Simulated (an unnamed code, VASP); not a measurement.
# Al2Cu in VASP and in the unnamed code

```
Al Cu
1.0
     4.08417    0.00000    0.03063
     0.00000    4.08417    0.00000
     0.02135    0.00000    2.84639
Al Cu
2 1
Direct
  0.50000 0.00000 0.50000
  0.00000 0.50000 0.50000
  0.00000 0.00000 0.00000
```

Change from the starting cell: strain +0.0150 x Voigt [0, 0, 0, 0, 1, 0], atoms carried along.

Alike in both runs: task single point; functional PBEsol; k mesh 12 × 12 × 16; occupations gaussian, width 0.15 eV; no spin polarisation.

```csv
,VASP,unnamed code
version,VASP 6.6.1,unnamed code
potentials or method,"VASP PAW PBE potentials, release 64 (Al, Cu)","scalar-relativistic, plane waves, PAW"
plane-wave cutoff (eV),520,420
valence electrons in the cell,17,25
```

```tsv
	VASP	unnamed code	unnamed code less VASP
gap on the k mesh at the Fermi level (eV)	none	none	-
pressure (GPa)	0.0	0.1	+0.03
traceless stress, the component that is largest in VASP (GPa)	-0.92	-0.91	+0.013
```

VASP's potentials were made for PBE, not for PBEsol. A gap of «none» marks a metal or a gap that the smearing closes. VASP's potentials hold 17 valence electrons a cell and the unnamed code's 25, so a difference there can come from the potentials and not from the codes.

Time and hardware:

- unnamed code: 37 s of wall time on 1 thread of an Arm Neoverse V2, started by `dft run input.yaml --threads 1 --pin off --max-ram 2560MiB --backend cpu --events-out ev --progress --plain --runs-dir out`.

Each run was timed once on a shared host, so it is rough. A time includes anything else that the run computed. The unnamed code was a development build. These times show the scale of the cost.
